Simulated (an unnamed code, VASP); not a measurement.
## Si: VASP beside the unnamed code

File POSCAR:

```
Si
1.0
    0.0000000000      2.6949479717      2.7421332639
    2.6949479717      0.0000000000      2.7421332639
    2.6949479717      2.6949479717      0.0000000000
Si
2
Direct
    0.0000000000      0.0000000000      0.0000000000
    0.2500000000      0.2500000000      0.2500000000
```

INCAR.step1

```
PREC = Accurate
ENCUT = 500
ISMEAR = 0
SIGMA = 0.02
LREAL = F
LASPH = T
NELM = 120
GGA = PE
ALGO = Normal
EDIFF = 1E-5
LWAVE = T
LCHARG = F
GGA_COMPAT = F
IBRION = 2
EDIFFG = -0.01
NELMIN = 4
NSW = 100
```

INCAR.step2

```
PREC = Accurate
ENCUT = 500
EDIFF = 1E-7
ISMEAR = 0
SIGMA = 0.02
LREAL = F
LASPH = T
NELM = 120
ALGO = Normal
ISIF = 2
LWAVE = F
LCHARG = F
METAGGA = R2SCAN
LMIXTAU = T
IBRION = 2
NSW = 60
EDIFFG = -0.002
ISTART = 1
GGA_COMPAT = F
NELMIN = 4
```

File KPOINTS:

```
regular mesh
0
Gamma
  8 8 8
```

Input for the unnamed code:

```yaml
crystal:
  lattice:
    - [0.0, 2.6949479717, 2.7421332639]
    - [2.6949479717, 0.0, 2.7421332639]
    - [2.6949479717, 2.6949479717, 0.0]
  atoms:
    - { symbol: Si, position: [0.0, 0.0, 0.0] }
    - { symbol: Si, position: [0.25, 0.25, 0.25] }
basis:
  ecutwfc: 500
kpoints:
  mp_grid: { grid: [8, 8, 8] }
hamiltonian:
  xc: r2scan
scf:
  occupations: { method: gaussian, width: 0.02 }
output:
  forces: true
  stress: true
  eigenvalues: true
relax:
  adjacent_minimum: "off"
  f_tol: 0.002
  max_steps: 40
```

Change from the starting cell: strained cell.

Alike in both runs: task relaxation of the atoms; functional r2SCAN; k mesh 8 × 8 × 8; occupations gaussian, width 0.02 eV; no spin polarisation.

|  | VASP | unnamed code |
| --- | --- | --- |
| version | VASP 6.6.1 | unnamed code |
| potentials or method | VASP PAW PBE potentials, release 64 (Si) | scalar-relativistic, plane waves, PAW |
| plane-wave cutoff (eV) | 500 | 500 |
| valence electrons in the cell | 8 | 8 |

|  | VASP | unnamed code | unnamed code less VASP |
| --- | --- | --- | --- |
| gap on the k mesh at the Fermi level, each at its own relaxed structure (eV) | 0.71 | 0.69 | -0.015 |

VASP's potentials were made for PBE, not for r2SCAN. The unnamed code's warnings: stress scf threshold loose.

Noted on VASP's run: the relaxation stopped at its first step, so nothing moved.

Time and hardware:

|  | VASP | unnamed code |
| --- | --- | --- |
| wall time | not given | 3.3 s |
| run on | 1 core | 4 threads |
| processor | virtual AMD Turin | Arm Neoverse N1 |
| launch command | `mpirun -np 1 vasp_std > vasp.out` | `dft run input.yaml --threads 4 --pin off --max-ram 8192MiB --backend cpu --events-out ev --progress --plain --runs-dir out` |

Each run was timed once on a host shared with other jobs, which can slow it. The unnamed code's time covers its whole relaxation. The unnamed code was a development build. These times show the scale of the cost.
